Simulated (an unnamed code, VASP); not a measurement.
Given: the input of a run of the unnamed code on AlNi3.

The input input.yaml:

```yaml
crystal:
  lattice:
    - [3.5230547267, 0.0, 0.0]
    - [0.0, 3.5230547267, 0.0]
    - [0.0, 0.0, 3.3821325376]
  atoms:
    - { symbol: Ni, position: [0.5, 0.5, 0.0], spin: 1.0 }
    - { symbol: Ni, position: [0.5, 0.0, 0.5], spin: 1.0 }
    - { symbol: Ni, position: [0.0, 0.5, 0.5], spin: 1.0 }
    - { symbol: Al, position: [0.0, 0.0, 0.0] }
kpoints:
  mp_grid: { grid: [8, 8, 8] }
scf:
  occupations: { method: fermi_dirac, width: 0.05 }
hamiltonian:
  xc: pbesol
  pseudopotentials: { kind: all_electron, lapw: { basis_error: 0.002 } }
magnetization:
  spin_polarized: true
output:
  forces: true
  stress: true
  eigenvalues: true
```

Potentials or basis: all-electron LAPW, scalar-relativistic.

Launch:

```console
$ dft run input.yaml --threads 4 --pin off --max-ram 12288MiB --backend cpu --events-out ev --progress --plain --runs-dir out
```

Problem. Set up the same calculation for VASP 6.6.1. Potentials there: VASP PAW PBE potentials, release 64 (Ni, Al).

Solution. As run (the cutoff follows the program's own potentials):

File INCAR:

```
PREC = Accurate
ENCUT = 520
EDIFF = 1E-7
ISMEAR = -1
SIGMA = 0.05
LREAL = False
LASPH = True
NELM = 150
ALGO = Normal
ISIF = 2
LWAVE = False
LCHARG = False
ISPIN = 2
MAGMOM = 1 1 1 0
LORBIT = 11
LMAXMIX = 4
GGA = PS
NBANDS = 28
```

File KPOINTS:

```
regular mesh
0
Gamma
  8 8 8
```

Contents of POSCAR:

```
AlNi3
1.0
    3.5230547267      0.0000000000      0.0000000000
    0.0000000000      3.5230547267      0.0000000000
    0.0000000000      0.0000000000      3.3821325376
Ni Al
3 1
Direct
    0.5000000000      0.5000000000      0.0000000000
    0.5000000000      0.0000000000      0.5000000000
    0.0000000000      0.5000000000      0.5000000000
    0.0000000000      0.0000000000      0.0000000000
```

Potentials or basis: VASP PAW PBE potentials, release 64 (Ni, Al).

Run with:

```console
$ cat potpaw_PBE.64/Ni/POTCAR potpaw_PBE.64/Al/POTCAR > POTCAR
$ mpirun -np 1 vasp_std > vasp.out
```

Both were run:

|  | VASP | unnamed code | unnamed code less VASP |
| --- | --- | --- | --- |
| gap on the k mesh at the Fermi level (eV) | none | none | - |
| pressure (GPa) | 8.4 | 8.3 | -0.11 |
| traceless stress, the component that is largest in VASP (GPa) | 2.38 | 2.47 | +0.091 |
| net moment per atom (μB) | 0.14 | 0.15 | +0.011 |
| size of the moment on the site where the two differ most (μB) | 0.19 | 0.21 | +0.022 |

VASP's potentials were made for PBE, not for PBEsol. Site moments also hang on the region over which each program counts them. A gap of «none» marks a metal or a gap that the smearing closes. The unnamed code ran all-electron here, and VASP with PAW potentials.

How long it took:

- unnamed code: 37 s of wall time on 4 threads of an Arm Neoverse V2, started by `dft run input.yaml --threads 4 --pin off --max-ram 12288MiB --backend cpu --events-out ev --progress --plain --runs-dir out`.

Each time is that of a single run on a host shared with other jobs, which can slow it. A time includes anything else that the run computed. The unnamed code was a development build. These times show the scale of the cost.
